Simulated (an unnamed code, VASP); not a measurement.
## Two plane-wave programs on Ti

The input INCAR:

```
  PREC = Accurate
  ENCUT = 520
  EDIFF = 1E-6
  ISMEAR = 0
  SIGMA = 0.15
  LREAL = F
  LASPH = T
  NELM = 80
  ALGO = Fast
  ISIF = 2
  LWAVE = F
  LCHARG = F
  GGA = PS
  NBANDS = 19
```

Contents of KPOINTS:

```
regular mesh
0
Gamma
  24 24 14
```

Contents of POSCAR:

```
Ti
1.0
    2.9004352003      0.0000000000      0.0000000000
   -1.4502176001      2.5118505655      0.0000000000
    0.0000000000      0.0000000000      4.5909904468
Ti
2
Direct
    0.3333333333      0.6666666667      0.2696036130
    0.6666666667      0.3333333333      0.7303963870
```

Input for the unnamed code:

```yaml
crystal:
  lattice:
    - [2.9004352003, 0.0, 0.0]
    - [-1.4502176001, 2.5118505655, 0.0]
    - [0.0, 0.0, 4.5909904468]
  atoms:
    - { symbol: Ti, position: [0.3333333333, 0.6666666667, 0.269603613] }
    - { symbol: Ti, position: [0.6666666667, 0.3333333333, 0.730396387] }
basis:
  ecutwfc: 420
kpoints:
  mp_grid: { grid: [24, 24, 14] }
hamiltonian:
  xc: pbesol
scf:
  occupations: { method: gaussian, width: 0.15 }
output:
  forces: true
  stress: true
  eigenvalues: true
```

Change from the starting cell: mode 6 (196.2 1/cm) frozen in, largest displacement +0.090 Å.

Alike in both runs: task single point; functional PBEsol; k mesh 24 × 24 × 14; occupations gaussian, width 0.15 eV; no spin polarisation.

```csv
,VASP,unnamed code
version,VASP 6.6.1,unnamed code
potentials or method,"VASP PAW PBE potentials, release 64 (Ti_sv)","scalar-relativistic, plane waves, PAW"
plane-wave cutoff (eV),520,420
valence electrons in the cell,24,24
```

```tsv
	VASP	unnamed code	unnamed code less VASP
gap on the k mesh at the Fermi level (eV)	none	none	-
pressure (GPa)	1.3	1.7	+0.32
traceless stress, the component that is largest in VASP (GPa)	1.12	1.11	-0.014
rms of the force components (eV/Å)	0.518	0.520	+0.0024
```

VASP's potentials were made for PBE, not for PBEsol. Atom by atom the forces differ by 0.002 eV/Å (rms over components). A gap of «none» marks a metal or a gap that the smearing closes.

Run times:

|  | unnamed code | VASP |
| --- | --- | --- |
| wall time | 4.2 s | not given |
| run on | 2 threads | 1 core |
| processor | AMD EPYC 9R45 (Zen 5) | Intel Xeon 6975P-C (Granite Rapids) |
| launch command | `dft run input.yaml --threads 2 --pin off --max-ram 5120MiB --backend cpu --events-out ev --progress --plain --runs-dir out` | `mpirun -np 1 vasp_std > vasp.out` |

Each time is that of a single run on a host shared with other jobs, which can slow it. A time includes anything else that the run computed. The unnamed code was a development build.
